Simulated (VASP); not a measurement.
# KBr (Fm-3m) in VASP: a series of runs

Runs on KBr. Level: LDA. Tasks: elastic constants.

Everything below comes from runs of VASP 6.6.1. Logs are shortened: lines on timing, memory, paths and dates and some standing lists are left out, and cuts for length are marked.

## 1. The cell of the first run

It takes space group Fm-3m (No. 225, cubic). The conventional cell has a = 5.451 Å, b = 5.451 Å, c = 5.451 Å, α = 90.00°, β = 90.00°, γ = 90.00°. K (site symmetry m-3m) has 6 Br at 2.73 Å within 3.6 Å. Br (site symmetry m-3m) has 6 K at 2.73 Å within 3.6 Å.

## 2. Elastic constants, LDA

INCAR reads:

```
  PREC = Accurate
  ENCUT = 600
  EDIFF = 1E-8
  ISMEAR = 0
  SIGMA = 0.01
  LREAL = False
  LASPH = True
  NELM = 60
  ALGO = Normal
  ISIF = 3
  LWAVE = False
  LCHARG = False
  NBANDS = 15
  IBRION = 6
  NFREE = 2
  POTIM = 0.015
  NSW = 1
```

KPOINTS reads:

```
Automatic mesh
0
Gamma
  6 6 6
```

POSCAR reads:

```
KBr
1.0
    0.0000000000      2.7256259299      2.7256259299
    2.7256259299      0.0000000000      2.7256259299
    2.7256259299      2.7256259299      0.0000000000
K Br
1 1
Direct
    0.0000000000      0.0000000000      0.0000000000
    0.5000000000      0.5000000000      0.5000000000
```

Potentials or basis: VASP PAW LDA potentials, release 64 (K_sv, Br).

Launch:

```console
$ cat potpaw_LDA.64/K_sv/POTCAR potpaw_LDA.64/Br/POTCAR > POTCAR
$ mpirun -np 1 vasp_std > vasp.out
```

OUTCAR:

```text
PREC = Accurate
   ENCUT = 600
   EDIFF = 1E-8
   ISMEAR = 0
   LREAL = False
   LASPH = True
   NELM = 60
   ISIF = 3
   IBRION = 6
   NFREE = 2
   POTIM = 0.015
   NSW = 1

 ion  position               nearest neighbor table
   1  0.000  0.000  0.000-   2 2.73   2 2.73   2 2.73   2 2.73   2 2.73   2 2.73
   2  0.500  0.500  0.500-   1 2.73   1 2.73   1 2.73   1 2.73   1 2.73   1 2.73

  LATTYP: Found a face centered cubic cell.
 ALAT       =     5.4512518598

  Lattice vectors:

 A1 = (   0.0000000000,   2.7256259299,   2.7256259299)
 A2 = (   2.7256259299,   0.0000000000,   2.7256259299)
 A3 = (   2.7256259299,   2.7256259299,   0.0000000000)

Analysis of symmetry for initial positions (statically):
=====================================================================
 Subroutine PRICEL returns:
 Original cell was already a primitive cell.

 Routine SETGRP: Setting up the symmetry group for a
 face centered cubic supercell.

 Subroutine GETGRP returns: Found 48 space group operations
 (whereof 48 operations were pure point group operations)
 out of a pool of 48 trial point group operations.

The static configuration has the point symmetry O_h .

Analysis of symmetry for dynamics (positions and initial velocities):
=====================================================================
 Subroutine PRICEL returns:
 Original cell was already a primitive cell.

 Routine SETGRP: Setting up the symmetry group for a
 face centered cubic supercell.

 Subroutine GETGRP returns: Found 48 space group operations
 (whereof 48 operations were pure point group operations)
 out of a pool of 48 trial point group operations.

The dynamic configuration has the point symmetry O_h .

 Subroutine INISYM returns: Found 48 space group operations
 (whereof 48 operations are pure point group operations),
 and found     1 'primitive' translations

[... 348 lines left out ...]
     14       9.7743      0.00000
[... 401 lines left out ...]
      2     -12.1384      2.00000
      3      -9.5600      2.00000
      4      -9.0869      2.00000
      5      -8.4271      2.00000
      6      -0.2321      2.00000
      7       0.6752      2.00000
      8       0.6784      2.00000
      9       8.3541      0.00000
     10      10.4977      0.00000
     11      11.9298      0.00000
     12      12.0142      0.00000
     13      13.7323      0.00000
     14      13.8373      0.00000
     15      15.9671      0.00000

 [... further k-points ...]
[... 5 lines left out ...]
  --------------------------------------------------------------------------------------
  -------------------------------------------------------------------------------------
  Total        7.8056705      7.7944302      7.7944302     -0.0000000      0.0000000      0.0000000
  in kB      308.8104919    308.3657970    308.3657970     -0.0000000      0.0000000      0.0000000
  external PRESSURE =     308.5140286 kB  Pullay stress =       0.0000000 kB
[... 17 lines left out ...]
  FREE ENERGIE OF THE ION-ELECTRON SYSTEM (eV)
  ---------------------------------------------------
  free  energy   TOTEN  =        -5.3446411967 eV

  energy  without entropy=       -5.3446411967  energy(sigma->0) =       -5.34464120

 INTERNAL STRAIN TENSORS FROM STRAINED CELLS
 ============================================

 INTERNAL STRAIN TENSOR FOR ION    1 for displacements in x,y,z  (eV/Angst):
          X           Y           Z          XY          YZ          ZX
  --------------------------------------------------------------------------------
  x     0.00000     0.00000     0.00000    -0.00000    -0.00000    -0.00000
  y    -0.00000    -0.00000    -0.00000     0.00000     0.00000    -0.00000
  z     0.00000    -0.00000     0.00000     0.00000     0.00000    -0.00000

 INTERNAL STRAIN TENSORS FROM DISPLACED ATOMS
 ============================================

 INTERNAL STRAIN TENSOR FOR ION    1 for displacements in x,y,z  (eV/Angst):
          X           Y           Z          XY          YZ          ZX
  --------------------------------------------------------------------------------
  x     0.00000     0.00000     0.00000     0.00000     0.00000     0.00000
  y     0.00000     0.00000     0.00000     0.00000     0.00000     0.00000
  z     0.00000     0.00000     0.00000     0.00000     0.00000     0.00000

 INTERNAL STRAIN TENSOR FOR ION    2 for displacements in x,y,z  (eV/Angst):
          X           Y           Z          XY          YZ          ZX
  --------------------------------------------------------------------------------
  x     0.00000     0.00000     0.00000     0.00000     0.00000     0.00000
  y     0.00000     0.00000     0.00000     0.00000     0.00000     0.00000
  z     0.00000     0.00000     0.00000     0.00000     0.00000     0.00000

 Eigenvectors and eigenvalues of the dynamical matrix
 ----------------------------------------------------

   1 f  =    8.833144 THz    55.500279 2PiTHz  294.641962 cm-1    36.530931 meV
             X         Y         Z           dx          dy          dz
      0.000000  0.000000  0.000000     0.000000    0.819332    0.000000
      2.725626  2.725626  2.725626     0.000000   -0.573319    0.000000
[... 21 lines left out ...]
   6 f/i=    0.001373 THz     0.008625 2PiTHz    0.045788 cm-1     0.005677 meV
             X         Y         Z           dx          dy          dz
      0.000000  0.000000  0.000000     0.000000    0.000000   -0.573319
      2.725626  2.725626  2.725626     0.000000    0.000000   -0.819332

--------------------------------------------------------------------------------------------------------

 ELASTIC MODULI CONTR FROM IONIC RELAXATION (kBar)
 Direction    XX          YY          ZZ          XY          YZ          ZX
 --------------------------------------------------------------------------------
 XX           0.0000      0.0000      0.0000      0.0000      0.0000      0.0000
 YY           0.0000      0.0000      0.0000      0.0000      0.0000      0.0000
 ZZ           0.0000      0.0000      0.0000      0.0000      0.0000      0.0000
 XY           0.0000      0.0000      0.0000      0.0000      0.0000      0.0000
 YZ           0.0000      0.0000      0.0000      0.0000      0.0000      0.0000
 ZX           0.0000      0.0000      0.0000      0.0000      0.0000      0.0000
 --------------------------------------------------------------------------------

 TOTAL ELASTIC MODULI (kBar)
 Direction    XX          YY          ZZ          XY          YZ          ZX
 --------------------------------------------------------------------------------
 XX        3222.6013     21.2426     21.2426      0.0000      0.0000      0.0000
 YY          21.2426   3222.6013     21.2426      0.0000      0.0000      0.0000
 ZZ          21.2426     21.2426   3222.6013      0.0000     -0.0000      0.0000
 XY           0.0000      0.0000      0.0000   -143.6133      0.0000      0.0000
 YZ           0.0000      0.0000     -0.0000      0.0000   -143.6133      0.0000
 ZX           0.0000      0.0000      0.0000      0.0000      0.0000   -143.6133
 --------------------------------------------------------------------------------
```

OSZICAR:

```text
N       E                     dE             d eps       ncg     rms          rms(c)
DAV:   1     0.118697546491E+03    0.11870E+03   -0.80938E+03   480   0.113E+03
DAV:   2     0.162227656057E+00   -0.11854E+03   -0.10458E+03   585   0.276E+02
DAV:   3    -0.533693938713E+01   -0.54992E+01   -0.54582E+01   641   0.520E+01
DAV:   4    -0.552391491235E+01   -0.18698E+00   -0.18693E+00   679   0.907E+00
[... 192 lines left out ...]
DAV:   4    -0.534464063887E+01    0.27631E-04   -0.85467E-05  1145   0.560E-02    0.172E-02
DAV:   5    -0.534464128025E+01   -0.64138E-06   -0.99444E-06  1019   0.200E-02    0.514E-03
DAV:   6    -0.534464123517E+01    0.45081E-07   -0.20498E-07  1222   0.328E-03    0.340E-03
DAV:   7    -0.534464119625E+01    0.38915E-07   -0.61950E-08  1089   0.175E-03    0.112E-03
DAV:   8    -0.534464119669E+01   -0.44247E-09   -0.11228E-08   966   0.643E-04
  17 F= -.53446412E+01 E0= -.53446412E+01  d E =-.149998E-24
```

stdout:

```text
POSCAR found type information on POSCAR K Br
 POSCAR found :  2 types and       2 ions
 scaLAPACK will be used
 LDA part: xc-table for (Slater(with rela. corr.)+CA(PZ))
 , standard interpolation
 POSCAR, INCAR and KPOINTS ok, starting setup
 FFT: planning ... GRIDC
 FFT: planning ... GRID_SOFT
 FFT: planning ... GRID
 WAVECAR not read
 entering main loop
 Found     2 degrees of freedom:
 Adding 6 more for cell shape distortion
 Finite differences POTIM= 0.01500 DOF=   8
 bond charge predicted
 Finite differences progress:
 bond charge predicted
 Finite differences progress:
 bond charge predicted
 Finite differences progress:
 bond charge predicted
 Finite differences progress:
 bond charge predicted
 Finite differences progress:
 bond charge predicted
 Finite differences progress:
 bond charge predicted
 Finite differences progress:
 bond charge predicted
 Finite differences progress:
 bond charge predicted
 Finite differences progress:
 bond charge predicted
 Finite differences progress:
 bond charge predicted
 Finite differences progress:
 bond charge predicted
 Finite differences progress:
 bond charge predicted
 Finite differences progress:
 bond charge predicted
 Finite differences progress:
 bond charge predicted
 Finite differences progress:
 bond charge predicted
 Finite differences progress:
```

It took 5.6 min on 1 thread of Intel Xeon Platinum 8175M at 2.50GHz (Skylake/Cascade Lake), shared host; peak memory 0.23 GiB.

What came out:

```yaml
Elastic_constants_C11_C12_C44: 353, 33, -14 GPa
Voigt_bulk_modulus: 140 GPa
Highest_phonon_frequency_at_Γ_LO-TO_splitting_left_out: 295 cm⁻¹
```

Phonon frequencies in cm⁻¹ (negative: imaginary):
```
              q point        frequencies
(0.000, 0.000, 0.000)  0 0 0 295 295 295
```

Elastic tensor in Voigt notation (GPa, in the Cartesian axes of the cell as first typed):
```
353  33  33   0   0   0
 33 353  33   0   0   0
 33  33 353   0   0   0
  0   0   0 -14   0   0
  0   0   0   0 -14   0
  0   0   0   0   0 -14
```

Clamped-ion elastic tensor (GPa):
```
353  33  33   0   0   0
 33 353  33   0   0   0
 33  33 353   0   0   0
  0   0   0 -14   0   0
  0   0   0   0 -14   0
  0   0   0   0   0 -14
```

On the elastic constants: the cell is under a pressure of 30.8 GPa, the mean of the first three numbers on OUTCAR's first "in kB" line. That line isn't among those quoted here. By the convention of its IBRION = 6 tables, VASP leaves the pressure out of the nine constants of the upper-left block (C11, C12, …, C33). The slopes of stress against strain, which give the moduli and decide stability, include it. So 30.8 GPa was added to those nine, and the others, such as C44, are unchanged. That makes C11 353 GPa in place of 322, and the Voigt bulk modulus 140 GPa in place of 109. The table in the OUTCAR excerpt is as VASP printed it.

Caveat: the cell is under stress, which shifts elastic constants; the elastic tensor has a negative eigenvalue, so either the cell is unstable as it stands or the mesh is too thin.

## 3. Elastic constants, LDA

This run uses another cell than the first one, of 32.39 Å³/atom.

INCAR reads:

```
SYSTEM = KBr
PREC     = Accurate       ! precision mode
ENCUT    = 600            ! plane-wave cutoff, eV
EDIFF    = 1E-8           ! SCF threshold, eV
ISMEAR   = 0              ! smearing method
SIGMA    = 0.01           ! smearing width, eV
LREAL    = .False.        ! projectors in reciprocal space
LASPH    = .True.         ! aspherical terms in the spheres
NELM     = 60             ! most SCF steps
ALGO     = Normal         ! electronic algorithm
ISIF     = 3              ! what is computed and relaxed
LWAVE    = .False.        ! write WAVECAR
LCHARG   = .True.         ! write CHGCAR
IBRION   = 6              ! ionic algorithm
NFREE    = 2            
POTIM    = 0.015          ! step
NSW      = 1              ! ionic steps
```

KPOINTS reads:

```
regular mesh
0
Gamma
  6 6 6
  0 0 0
```

POSCAR reads:

```
KBr
1.0
    0.0000000000      3.1875503764      3.1875503764
    3.1875503764      0.0000000000      3.1875503764
    3.1875503764      3.1875503764      0.0000000000
K Br
1 1
Direct
    0.0000000000      0.0000000000      0.0000000000
    0.5000000000      0.5000000000      0.5000000000
```

Potentials or basis: VASP PAW LDA potentials, release 64 (K_sv, Br).

Launch:

```console
$ cat potpaw_LDA.64/K_sv/POTCAR potpaw_LDA.64/Br/POTCAR > POTCAR
$ mpirun -np 1 vasp_std > vasp.out
```

OUTCAR:

```text
SYSTEM = KBr
   PREC = Accurate
   ENCUT = 600
   EDIFF = 1E-8
   ISMEAR = 0
   LREAL = .False.
   LASPH = .True.
   NELM = 60
   ISIF = 3
   IBRION = 6
   NFREE = 2
   POTIM = 0.015
   NSW = 1

 ion  position               nearest neighbor table
   1  0.000  0.000  0.000-   2 3.19   2 3.19   2 3.19   2 3.19   2 3.19   2 3.19
   2  0.500  0.500  0.500-   1 3.19   1 3.19   1 3.19   1 3.19   1 3.19   1 3.19

  LATTYP: Found a face centered cubic cell.
 ALAT       =     6.3751007528

  Lattice vectors:

 A1 = (   0.0000000000,   3.1875503764,   3.1875503764)
 A2 = (   3.1875503764,   0.0000000000,   3.1875503764)
 A3 = (   3.1875503764,   3.1875503764,   0.0000000000)

Analysis of symmetry for initial positions (statically):
=====================================================================
[... 773 lines left out ...]
  x     0.00000     0.00000     0.00000     0.00000     0.00000     0.00000
  y     0.00000     0.00000     0.00000     0.00000     0.00000     0.00000
  z     0.00000     0.00000     0.00000     0.00000     0.00000     0.00000

 INTERNAL STRAIN TENSOR FOR ION    2 for displacements in x,y,z  (eV/Angst):
          X           Y           Z          XY          YZ          ZX
  --------------------------------------------------------------------------------
  x     0.00000     0.00000     0.00000     0.00000     0.00000     0.00000
  y     0.00000     0.00000     0.00000     0.00000     0.00000     0.00000
  z     0.00000     0.00000     0.00000     0.00000     0.00000     0.00000

 Eigenvectors and eigenvalues of the dynamical matrix
 ----------------------------------------------------

   1 f  =    3.931616 THz    24.703074 2PiTHz  131.144605 cm-1    16.259851 meV
             X         Y         Z           dx          dy          dz
      0.000000  0.000000  0.000000     0.000000    0.819099    0.000000
      3.187550  3.187550  3.187550     0.000000   -0.573652    0.000000
[... 21 lines left out ...]
   6 f/i=    0.002207 THz     0.013866 2PiTHz    0.073613 cm-1     0.009127 meV
             X         Y         Z           dx          dy          dz
      0.000000  0.000000  0.000000     0.000000    0.000000   -0.573652
      3.187550  3.187550  3.187550     0.000000    0.000000   -0.819099

--------------------------------------------------------------------------------------------------------

 ELASTIC MODULI CONTR FROM IONIC RELAXATION (kBar)
 Direction    XX          YY          ZZ          XY          YZ          ZX
 --------------------------------------------------------------------------------
 XX           0.0000      0.0000      0.0000      0.0000      0.0000      0.0000
 YY           0.0000      0.0000      0.0000      0.0000      0.0000      0.0000
 ZZ           0.0000      0.0000      0.0000      0.0000      0.0000      0.0000
 XY           0.0000      0.0000      0.0000      0.0000      0.0000      0.0000
 YZ           0.0000      0.0000      0.0000      0.0000      0.0000      0.0000
 ZX           0.0000      0.0000      0.0000      0.0000      0.0000      0.0000
 --------------------------------------------------------------------------------

 TOTAL ELASTIC MODULI (kBar)
 Direction    XX          YY          ZZ          XY          YZ          ZX
 --------------------------------------------------------------------------------
 XX         512.8027     52.8096     52.8096      0.0000     -0.0000      0.0000
 YY          52.8096    512.8027     52.8096      0.0000     -0.0000      0.0000
 ZZ          52.8096     52.8096    512.8027     -0.0000      0.0000      0.0000
 XY           0.0000      0.0000     -0.0000     49.9795      0.0000      0.0000
 YZ          -0.0000     -0.0000      0.0000      0.0000     49.9795      0.0000
 ZX           0.0000      0.0000      0.0000      0.0000      0.0000     49.9795
 --------------------------------------------------------------------------------
```

OSZICAR:

```text
N       E                     dE             d eps       ncg     rms          rms(c)
DAV:   1     0.115345352318E+03    0.11535E+03   -0.76139E+03   384   0.132E+03
DAV:   2     0.107566600099E+01   -0.11427E+03   -0.10507E+03   444   0.306E+02
DAV:   3    -0.674362241227E+01   -0.78193E+01   -0.77707E+01   500   0.666E+01
[... 199 lines left out ...]
DAV:  12    -0.683451938810E+01    0.39682E-05   -0.10590E-06   852   0.672E-03    0.808E-02
DAV:  13    -0.683451486700E+01    0.45211E-05   -0.34383E-06   832   0.120E-02    0.369E-02
DAV:  14    -0.683451383834E+01    0.10287E-05   -0.14567E-06   888   0.733E-03    0.105E-02
DAV:  15    -0.683451372905E+01    0.10930E-06   -0.12484E-07   904   0.237E-03    0.283E-03
DAV:  16    -0.683451372298E+01    0.60700E-08   -0.12694E-08   716   0.714E-04
  17 F= -.68345137E+01 E0= -.68345137E+01  d E =-.237654E-87
```

stdout:

```text
POSCAR found type information on POSCAR K Br
 POSCAR found :  2 types and       2 ions
 scaLAPACK will be used
 LDA part: xc-table for (Slater(with rela. corr.)+CA(PZ))
 , standard interpolation
 POSCAR, INCAR and KPOINTS ok, starting setup
 FFT: planning ... GRIDC
 FFT: planning ... GRID_SOFT
 FFT: planning ... GRID
 WAVECAR not read
 entering main loop
 Found     2 degrees of freedom:
 Adding 6 more for cell shape distortion
 Finite differences POTIM= 0.01500 DOF=   8
 bond charge predicted
 Finite differences progress:
 bond charge predicted
 Finite differences progress:
 bond charge predicted
 Finite differences progress:
 bond charge predicted
 Finite differences progress:
 bond charge predicted
 Finite differences progress:
 bond charge predicted
 Finite differences progress:
 bond charge predicted
 Finite differences progress:
 bond charge predicted
 Finite differences progress:
 bond charge predicted
 Finite differences progress:
 bond charge predicted
 Finite differences progress:
 bond charge predicted
 Finite differences progress:
 bond charge predicted
 Finite differences progress:
 bond charge predicted
 Finite differences progress:
 bond charge predicted
 Finite differences progress:
 bond charge predicted
 Finite differences progress:
 bond charge predicted
 Finite differences progress:
```

Wall time 8.1 min (1 thread of Intel Xeon Platinum 8175M at 2.50GHz (Skylake/Cascade Lake), shared host); peak memory 0.26 GiB.

What came out:

- Elastic constants C11, C12, C44: 51, 5, 5 GPa
- Voigt bulk modulus: 21 GPa
- Highest phonon frequency at Γ, LO-TO splitting left out: 131 cm⁻¹

Phonon frequencies in cm⁻¹ (negative: imaginary):
| q point | frequencies |
| --- | --- |
| (0.000, 0.000, 0.000) | 0 0 0 131 131 131 |

Elastic tensor in Voigt notation (GPa, in the Cartesian axes of the cell as first typed):
```
51  5  5  0  0  0
 5 51  5  0  0  0
 5  5 51  0  0  0
 0  0  0  5  0  0
 0  0  0  0  5  0
 0  0  0  0  0  5
```

Clamped-ion elastic tensor (GPa):
```
51  5  5  0  0  0
 5 51  5  0  0  0
 5  5 51  0  0  0
 0  0  0  5  0  0
 0  0  0  0  5  0
 0  0  0  0  0  5
```

On the elastic constants: here the cell is under a pressure of 0.07 GPa, so 0.07 GPa was added to the nine constants of the upper-left block (C11, C12, …, C33). The table in the OUTCAR excerpt is as VASP printed it.

## 4. Elastic constants, LDA

This run uses another cell than the first one, of 32.39 Å³/atom.

INCAR reads:

```
ALGO     = Normal         # electronic algorithm
EDIFF    = 1E-8           # SCF threshold, eV
ENCUT    = 600            # plane-wave cutoff, eV
GGA      = CA             # functional
IBRION   = 6              # ionic algorithm
ISIF     = 3              # what is computed and relaxed
ISMEAR   = 0              # smearing method
LASPH    = True           # aspherical terms in the spheres
LCHARG   = False          # write CHGCAR
LREAL    = False          # projectors in reciprocal space
LWAVE    = False          # write WAVECAR
NELM     = 100            # most SCF steps
NFREE    = 2            
NSW      = 1              # ionic steps
POTIM    = 0.015          # step
PREC     = Accurate       # precision mode
SIGMA    = 0.01           # smearing width, eV
```

KPOINTS reads:

```
k-points
0
Gamma
  6 6 6
```

POSCAR is that of step 3.

Launch:

```console
$ cat potpaw_LDA.64/K_sv/POTCAR potpaw_LDA.64/Br/POTCAR > POTCAR
$ mpirun -np 1 vasp_std > vasp.out
```

Run time: 9.4 min. Hardware: 1 thread of Intel Xeon Platinum 8175M at 2.50GHz (Skylake/Cascade Lake), shared host; peak memory 0.26 GiB.

It converged, with:

```
Elastic constants C11, C12, C44                         : 51, 5, 5 GPa
Voigt bulk modulus                                      : 21 GPa
Highest phonon frequency at Γ, LO-TO splitting left out : 131 cm⁻¹
```

Phonon frequencies in cm⁻¹ (negative: imaginary):
```
              q point        frequencies
(0.000, 0.000, 0.000)  0 0 0 131 131 131
```

Elastic tensor in Voigt notation (GPa, in the Cartesian axes of the cell as first typed):
```
51  5  5  0  0  0
 5 51  5  0  0  0
 5  5 51  0  0  0
 0  0  0  5  0  0
 0  0  0  0  5  0
 0  0  0  0  0  5
```

Clamped-ion elastic tensor (GPa):
```
51  5  5  0  0  0
 5 51  5  0  0  0
 5  5 51  0  0  0
 0  0  0  5  0  0
 0  0  0  0  5  0
 0  0  0  0  0  5
```
